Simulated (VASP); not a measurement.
Write the native input for VASP 6.6.1 that does the following.

```yaml
Task: single point
Functional: PBE
Potentials_or_basis: VASP PAW PBE potentials, release 64 (Mg)
Cutoff: 520 eV
k_mesh: 6 × 6 × 1
Occupations: gaussian, width 0.1 eV
Spin: no spin polarisation
Dipole_correction: yes
Further_INCAR_settings: LREAL = Auto; ALGO = Normal; EDIFF = 1e-07; NBANDS = 31
```

The structure of Mg lies in POSCAR:

```
Mg
1.0
    6.4201385733      0.0000000000      0.0000000000
   -3.2100692866      5.5600031003      0.0000000000
    0.0000000000      0.0000000000     23.2147784448
Mg
17
Direct
    0.3333333333      0.1666666667      0.1723040351
    0.3333333333      0.6666666667      0.1723040351
    0.8333333333      0.1666666667      0.1723040351
    0.8333333333      0.6666666667      0.1723040351
    0.1666666667      0.3333333333      0.2829644269
    0.1666666667      0.8333333333      0.2829644269
    0.6666666667      0.3333333333      0.2829644269
    0.6666666667      0.8333333333      0.2829644269
    0.3333333333      0.1666666667      0.3920793236
    0.3333333333      0.6666666667      0.3920793236
    0.8333333333      0.1666666667      0.3920793236
    0.8333333333      0.6666666667      0.3920793236
    0.1666666667      0.3333333333      0.5046258991
    0.1666666667      0.8333333333      0.5046258991
    0.6666666667      0.3333333333      0.5046258991
    0.6666666667      0.8333333333      0.5046258991
    0.4166666667      0.5000000000      0.6144658195
```

The input as run:

INCAR

```
SYSTEM = Mg
PREC = Accurate
ENCUT = 520
EDIFF = 1E-7
ISMEAR = 0
SIGMA = 0.1
LREAL = Auto
LASPH = .True.
NELM = 80
ALGO = Normal
ISIF = 2
LWAVE = .False.
LCHARG = .False.
LDIPOL = .True.
IDIPOL = 3
DIPOL = 0.5 0.5 0.354
GGA = PE
NBANDS = 31
```

KPOINTS

```
regular mesh
0
Gamma
  6 6 1
  0 0 0
```

Potentials or basis: VASP PAW PBE potentials, release 64 (Mg).

Launch:

```console
$ cat potpaw_PBE.64/Mg/POTCAR > POTCAR
$ mpirun -np 1 vasp_std > vasp.out
```

It gave:

```
Largest force          : 0.363 eV/Å
Band gap on the k mesh : zero (bands 17 and 18 overlap by 0.70 eV)
```

Run time: 11 min on 1 thread of Intel(R) Xeon(R) 6975P-C (Granite Rapids) (shared host), peak memory 0.91 GiB.
